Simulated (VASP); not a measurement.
# Mg4ZrN4 (P-1) in VASP: electric field gradients with PBE

Aim: the electric field gradients of Mg4ZrN4 with PBE.

Program: VASP 6.6.1. These are calculated values, not measurements. Logs are shortened: lines on timing, memory, paths and dates and some standing lists are left out, and cuts for length are marked.

## (1) The cell of the first run

The typed cell holds 18 atoms: a = 5.646 Å, b = 5.691 Å, c = 8.458 Å, α = 70.45°, β = 81.14°, γ = 67.40°.

## (2) Electric field gradients, PBE

The input, INCAR:

```
PREC = Accurate ; ENCUT = 520
EDIFF = 1E-8 ; ISMEAR = -1
SIGMA = 0.02 ; LREAL = False
LASPH = True ; NELM = 120
ALGO = Normal ; ISIF = 2
LWAVE = False ; LCHARG = False
GGA = PE ; LEFG = True
NBANDS = 55 ; GGA_COMPAT = False
```

The input, KPOINTS:

```
regular mesh
0
Gamma
  6 6 4
```

The input, POSCAR:

```
Mg4ZrN4
1.0
    5.6461559993      0.0000000000      0.0000000000
    2.1867110011      5.2537566392      0.0000000000
    1.3032380127      2.5229191478      7.9670127235
Mg Zr N
8 2 8
Direct
    0.2818960000      0.1664860000      0.2168960000
    0.7181040000      0.8335140000      0.7831040000
    0.2427200000      0.7638940000      0.9997720000
    0.7572800000      0.2361060000      0.0002280000
    0.2594910000      0.9465270000      0.5715580000
    0.7405090000      0.0534730000      0.4284420000
    0.7451660000      0.4969820000      0.5809900000
    0.2548340000      0.5030180000      0.4190100000
    0.2701580000      0.3901480000      0.7823820000
    0.7298420000      0.6098520000      0.2176180000
    0.0052670000      0.6996270000      0.6003060000
    0.9947330000      0.3003730000      0.3996940000
    0.1533570000      0.1605770000      0.0053200000
    0.8466430000      0.8394230000      0.9946800000
    0.5071750000      0.5832770000      0.8044180000
    0.4928250000      0.4167230000      0.1955820000
    0.5225530000      0.8189110000      0.3825890000
    0.4774470000      0.1810890000      0.6174110000
```

Potentials or basis: VASP PAW PBE potentials, release 64 (Mg, Zr_sv, N).

On the command line:

```bash
$ cat potpaw_PBE.64/Mg/POTCAR potpaw_PBE.64/Zr_sv/POTCAR potpaw_PBE.64/N/POTCAR > POTCAR
$ mpirun -np 1 vasp_std > vasp.out
```

OUTCAR:

```text
PREC = Accurate
   ENCUT = 520
   EDIFF = 1E-8
   ISMEAR = -1
   LREAL = False
   LASPH = True
   NELM = 120
   ISIF = 2
   GGA = PE

 ion  position               nearest neighbor table
   1  0.282  0.166  0.217-  13 2.05  17 2.09  16 2.13  12 2.16   5 2.84   8 2.92   4 3.09   6 3.11
                            10 3.17  10 3.20   3 3.22   3 3.46   9 3.47   6 3.47   4 3.55   8 3.64
   2  0.718  0.834  0.783-  14 2.05  18 2.09  15 2.13  11 2.16   6 2.84   7 2.92   3 3.09   5 3.11
                             9 3.17   9 3.20   4 3.22   4 3.46  10 3.47   5 3.47   3 3.55   7 3.64
   3  0.243  0.764  1.000-  14 2.11  13 2.13  16 2.24  15 2.28   4 3.01   2 3.09   9 3.19   1 3.22
                            10 3.22   4 3.28   8 3.35   5 3.41  10 3.43   1 3.46   9 3.47   2 3.55
   4  0.757  0.236  0.000-  13 2.11  14 2.13  15 2.24  16 2.28   3 3.01   1 3.09  10 3.19   2 3.22
                             9 3.22   3 3.28   7 3.35   6 3.41   9 3.43   2 3.46  10 3.47   1 3.55
   5  0.259  0.947  0.572-  17 2.12  12 2.19  18 2.28  11 2.30  15 2.45   1 2.84   7 2.93   8 2.98
                             6 3.00   9 3.05   6 3.11   2 3.11   8 3.21   7 3.37   3 3.41   2 3.47
   6  0.741  0.053  0.428-  18 2.12  11 2.19  17 2.28  12 2.30  16 2.45   2 2.84   8 2.93   7 2.98
                             5 3.00  10 3.05   5 3.11   1 3.11   7 3.21   8 3.37   4 3.41   1 3.47
   7  0.745  0.497  0.581-  17 2.14  12 2.20  15 2.22  11 2.24  18 2.68   2 2.92  10 2.93   5 2.93
                             6 2.98   8 3.00   9 3.10   6 3.21   8 3.26   4 3.35   5 3.37   9 3.40
   8  0.255  0.503  0.419-  18 2.14  11 2.20  16 2.22  12 2.24  17 2.68   1 2.92   9 2.93   6 2.93
                             5 2.98   7 3.00  10 3.10   5 3.21   7 3.26   3 3.35   6 3.37  10 3.40
   9  0.270  0.390  0.782-  18 2.07  13 2.08  15 2.09  11 2.14   8 2.93   5 3.05   7 3.10   2 3.17
                             3 3.19   2 3.20   4 3.22   7 3.40   4 3.43   1 3.47   3 3.47   5 3.57
  10  0.730  0.610  0.218-  17 2.07  14 2.08  16 2.09  12 2.14   7 2.93   6 3.05   8 3.10   1 3.17
                             4 3.19   1 3.20   3 3.22   8 3.40   3 3.43   2 3.47   4 3.47   6 3.57
  11  0.005  0.700  0.600-   9 2.14   2 2.16   6 2.19   8 2.20   7 2.24   5 2.30
  12  0.995  0.300  0.400-  10 2.14   1 2.16   5 2.19   7 2.20   8 2.24   6 2.30
  13  0.153  0.161  0.005-   1 2.05   9 2.08   4 2.11   3 2.13
  14  0.847  0.839  0.995-   2 2.05  10 2.08   3 2.11   4 2.13
  15  0.507  0.583  0.804-   9 2.09   2 2.13   7 2.22   4 2.24   3 2.28   5 2.45
  16  0.493  0.417  0.196-  10 2.09   1 2.13   8 2.22   3 2.24   4 2.28   6 2.45
  17  0.523  0.819  0.383-  10 2.07   1 2.09   5 2.12   7 2.14   6 2.28   8 2.68
  18  0.477  0.181  0.617-   9 2.07   2 2.09   6 2.12   8 2.14   5 2.28   7 2.68

  LATTYP: Found a triclinic cell.
 ALAT       =     5.6906646208
 B/A-ratio  =     2.6838800016
 C/A-ratio  =     0.9921786602
 COS(alpha) =     0.0019972431
 COS(beta)  =     0.3842628492
 COS(gamma) =     0.7884291211

  Lattice vectors:

 A1 = (   2.1867110011,   5.2537566392,   0.0000000000)
 A2 = (   0.0305040156,  13.0304324262,   7.9670127235)
 A3 = (   5.6461559993,   0.0000000000,   0.0000000000)

Analysis of symmetry for initial positions (statically):
=====================================================================
 Subroutine PRICEL returns:
 Original cell was already a primitive cell.

 Routine SETGRP: Setting up the symmetry group for a
 triclinic supercell.

 Subroutine GETGRP returns: Found  2 space group operations
 (whereof  2 operations were pure point group operations)
 out of a pool of  2 trial point group operations.

The static configuration has the point symmetry S_2 .

Analysis of symmetry for dynamics (positions and initial velocities):
=====================================================================
 Subroutine PRICEL returns:
 Original cell was already a primitive cell.

 Routine SETGRP: Setting up the symmetry group for a
 triclinic supercell.

 Subroutine GETGRP returns: Found  2 space group operations
 (whereof  2 operations were pure point group operations)
 out of a pool of  2 trial point group operations.

The dynamic configuration has the point symmetry S_2 .

 Subroutine INISYM returns: Found  2 space group operations
 (whereof  2 operations are pure point group operations),
 and found     1 'primitive' translations

----------------------------------------------------------------------------------------

                                     Primitive cell

  volume of cell :     236.3297

  direct lattice vectors                    reciprocal lattice vectors
     5.646155999  0.000000000  0.000000000     0.177111649 -0.073717155 -0.005627732
[... 140 lines left out ...]
  Fermi-wavevector in a.u.,A,eV,Ry     =   1.140947  2.156077 17.711514  1.301760
  Thomas-Fermi vector in A             =   2.277648
   LORBIT       =      0    0 simple, 1 ext, 2 COOP (PROOUT), +10 PAW based schemes
   GGA     = PE    functional components
   LHFCALC =     F    Hartree Fock is set to
   AEXX    =    0.0000 exact exchange contribution
   IVDW    =     0    specifies the selected vdW correction
   LEPSILON=     F    determine dielectric tensor
   LRPA    =     F    only Hartree local field effects (RPA)
 non-spin polarized calculation
  energy-cutoff  :      520.00
  volume of cell :      236.33
 maximum number of plane-waves:      6388
 NGX is ok and might be reduce to    42

 number of electron      80.0000000 magnetization

 Free energy of the ion-electron system (eV)
  ---------------------------------------------------
  ext. energy  EPLUGINS =         0.00000000
  ---------------------------------------------------
  free energy    TOTEN  =      -112.80717371 eV

  energy without entropy =     -112.80717371  energy(sigma->0) =     -112.80717371

 E-fermi :   4.4382     XC(G=0): -10.1583

 val. band max:        3.9076628640   @ k =   0.5000   0.0000   0.5000
 cond. band min:       5.2268409024   @ k =   0.0000   0.0000   0.0000
 fundamental gap:      1.3191780384
 Fermi energy:         4.4382245007

 k-point     1 :       0.0000    0.0000    0.0000
  band No.  band energies     occupation
      1     -43.3097      2.00000
      2     -43.3094      2.00000
      3     -21.6017      2.00000
      4     -21.5965      2.00000
      5     -21.5842      2.00000
      6     -21.5827      2.00000
[... 1309 lines left out ...]
     51       9.2285      0.00000
     52       9.6023      0.00000

 [... further k-points ...]

 [bands above 52 left out]

------------------------ aborting loop because EDIFF is reached ----------------------------------------

  FORCE on cell =-STRESS in cart. coord.  units (eV):
  Direction    XX          YY          ZZ          XY          YZ          ZX
  --------------------------------------------------------------------------------------
  -------------------------------------------------------------------------------------
  Total       -1.8033642     -1.8452618     -2.1857313     -0.0715664      0.0199556      0.1124801
  in kB      -12.2257554    -12.5097964    -14.8179807     -0.4851781      0.1352874      0.7625493
  external PRESSURE =     -13.1845109 kB  Pullay stress =       0.0000000 kB

 VOLUME and BASIS-vectors are now :
 -----------------------------------------------------------------------------
  energy-cutoff  :      520.00
  volume of cell :      236.33
      direct lattice vectors                 reciprocal lattice vectors
     5.646155999  0.000000000  0.000000000     0.177111649 -0.073717155 -0.005627732
     2.186711001  5.253756639  0.000000000     0.000000000  0.190339993 -0.060275090
     1.303238013  2.522919148  7.967012723     0.000000000  0.000000000  0.125517560

 POSITION                                       TOTAL-FORCE (eV/Angst)
 -----------------------------------------------------------------------------------
      2.23835      1.42189      1.72801         0.005091     -0.003254      0.000412
      6.89775      6.35479      6.23900        -0.005091      0.003254     -0.000412
      4.34379      6.53566      7.96520        -0.008696      0.011532      0.000657
      4.79231      1.24102      0.00182         0.008696     -0.011532     -0.000657
      4.27978      6.41482      4.55361         0.012651     -0.010223     -0.021358
      4.85632      1.36186      3.41340        -0.012651      0.010223      0.021358
[... 10 lines left out ...]
      5.23974      5.26760      3.04809         0.051407     -0.175430     -0.143236
      3.89636      2.50908      4.91892        -0.051407      0.175430      0.143236
 -----------------------------------------------------------------------------------
    total drift:                                0.000000     -0.000000     -0.000000

  FREE ENERGIE OF THE ION-ELECTRON SYSTEM (eV)
  ---------------------------------------------------
  free  energy   TOTEN  =      -112.8071737144 eV

  energy  without entropy=     -112.8071737144  energy(sigma->0) =     -112.80717371

 Electric field gradients (V/A^2)
---------------------------------------------------------------------
 ion       V_xx      V_yy      V_zz      V_xy      V_xz      V_yz
---------------------------------------------------------------------
   1       2.972     5.351    -8.323    -2.263   -11.708    -2.655
   2       2.972     5.351    -8.323    -2.263   -11.708    -2.655
   3      -5.604    -8.627    14.230     4.971    -2.780     0.046
   4      -5.604    -8.627    14.230     4.971    -2.780     0.046
   5      -1.529    -2.284     3.813     0.371    -1.000     3.320
   6      -1.529    -2.284     3.813     0.371    -1.000     3.320
[... 10 lines left out ...]
  17      17.115   -13.888    -3.227    15.651     1.828    -9.790
  18      17.115   -13.888    -3.227    15.651     1.828    -9.790
---------------------------------------------------------------------

 Electric field gradients after diagonalization (V/A^2)
 (convention: |V_zz| > |V_xx| > |V_yy|)
----------------------------------------------------------------------
 ion       V_xx      V_yy      V_zz     asymmetry (V_yy - V_xx)/ V_zz
----------------------------------------------------------------------
   1      10.379     5.848   -16.227       0.279
   2      10.379     5.848   -16.227       0.279
   3     -12.421    -2.210    14.631       0.698
   4     -12.421    -2.210    14.631       0.698
   5      -3.975    -1.384     5.358       0.484
   6      -3.975    -1.384     5.358       0.484
[... 10 lines left out ...]
  17      23.816     1.009   -24.825       0.919
  18      23.816     1.009   -24.825       0.919
----------------------------------------------------------------------

           NMR quadrupolar parameters

 Cq : quadrupolar parameter    Cq=e*Q*V_zz/h
 eta: asymmetry parameters     (V_yy - V_xx)/ V_zz
 Q  : nuclear electric quadrupole moment in mb (millibarn)
----------------------------------------------------------------------
 ion       Cq(MHz)       eta       Q (mb)
----------------------------------------------------------------------
   1      -0.039       0.279       1.000
   2      -0.039       0.279       1.000
   3       0.035       0.698       1.000
   4       0.035       0.698       1.000
   5       0.013       0.484       1.000
   6       0.013       0.484       1.000
[... 10 lines left out ...]
  17      -0.060       0.919       1.000
  18      -0.060       0.919       1.000
----------------------------------------------------------------------
```

Run time: 24 min. Hardware: 1 thread of AMD EPYC 9755, shared host; peak memory 0.82 GiB.

Results:

```yaml
Free_energy: -112.8072 eV
Pressure: -1.3 GPa
Largest_force: 0.232 eV/Å
Band_gap_on_the_k_mesh: 1.32 eV (least direct gap 1.49 eV)
Largest_electric_field_gradient_by_atom: Mg -16.2, +14.6, +5.4, -13.4 (each value once); Zr -123.3; N -22.9, -25.5, -25.2, -24.8 (each value once) V/Å²
```

Forces on the atoms (eV/Å):
```
Mg   0.005 -0.003  0.000
Mg  -0.005  0.003  0.000
Mg  -0.009  0.012  0.001
Mg   0.009 -0.012 -0.001
Mg   0.013 -0.010 -0.021
Mg  -0.013  0.010  0.021
Mg  -0.013  0.006 -0.022
Mg   0.013 -0.006  0.022
Zr   0.049 -0.040 -0.073
Zr  -0.049  0.040  0.073
N    0.092 -0.101  0.131
N   -0.092  0.101 -0.131
N    0.091  0.071 -0.195
N   -0.091 -0.071  0.195
N   -0.185 -0.106 -0.020
N    0.185  0.106  0.020
N    0.051 -0.175 -0.143
N   -0.051  0.175  0.143
```

Stress tensor (GPa, compression positive):
```
-1.22 -0.05  0.08
-0.05 -1.25  0.01
 0.08  0.01 -1.48
```

Levels at points of the mesh, in eV from the valence-band top:
```tsv
k point	band 38	band 39	band 40	band 41	band 42	band 43
(0.00, 0.00, 0.00)	-0.48	-0.30	-0.17	1.32	2.77	3.88
(0.50, 0.00, 0.00)	-0.65	-0.37	-0.08	2.96	3.34	3.44
(0.00, 0.50, 0.00)	-0.51	-0.47	-0.05	2.88	3.01	3.70
(0.50, 0.50, 0.00)	-0.42	-0.32	-0.31	2.83	2.94	3.73
(0.00, 0.00, 0.50)	-0.42	-0.29	-0.27	2.09	2.46	3.28
(0.50, 0.00, 0.50)	-0.50	-0.29	0.00	2.74	3.27	3.72
(0.00, 0.50, 0.50)	-0.65	-0.26	-0.13	3.19	3.20	3.81
(0.50, 0.50, 0.50)	-0.48	-0.29	-0.25	3.04	3.18	3.51
```

Electric field gradients, principal values (V/Å²):
| atom | least | middle | greatest (by size) |
| --- | --- | --- | --- |
| 1 Mg | 5.848 | 10.379 | -16.227 |
| 2 Mg | 5.848 | 10.379 | -16.227 |
| 3 Mg | -2.210 | -12.421 | 14.631 |
| 4 Mg | -2.210 | -12.421 | 14.631 |
| 5 Mg | -1.384 | -3.975 | 5.358 |
| 6 Mg | -1.384 | -3.975 | 5.358 |
| 7 Mg | 1.845 | 11.538 | -13.383 |
| 8 Mg | 1.845 | 11.538 | -13.383 |
| 9 Zr | 27.919 | 95.350 | -123.269 |
| 10 Zr | 27.919 | 95.350 | -123.269 |
| 11 N | 9.091 | 13.818 | -22.908 |
| 12 N | 9.091 | 13.818 | -22.908 |
| 13 N | 5.406 | 20.058 | -25.464 |
| 14 N | 5.406 | 20.058 | -25.464 |
| 15 N | 0.788 | 24.459 | -25.247 |
| 16 N | 0.788 | 24.459 | -25.247 |
| 17 N | 1.009 | 23.816 | -24.825 |
| 18 N | 1.009 | 23.816 | -24.825 |

Caveat: without QUAD_EFG the Cq values of the log hold for a quadrupole moment of 1 mb, not for the nuclei. A k mesh can miss the band edges.
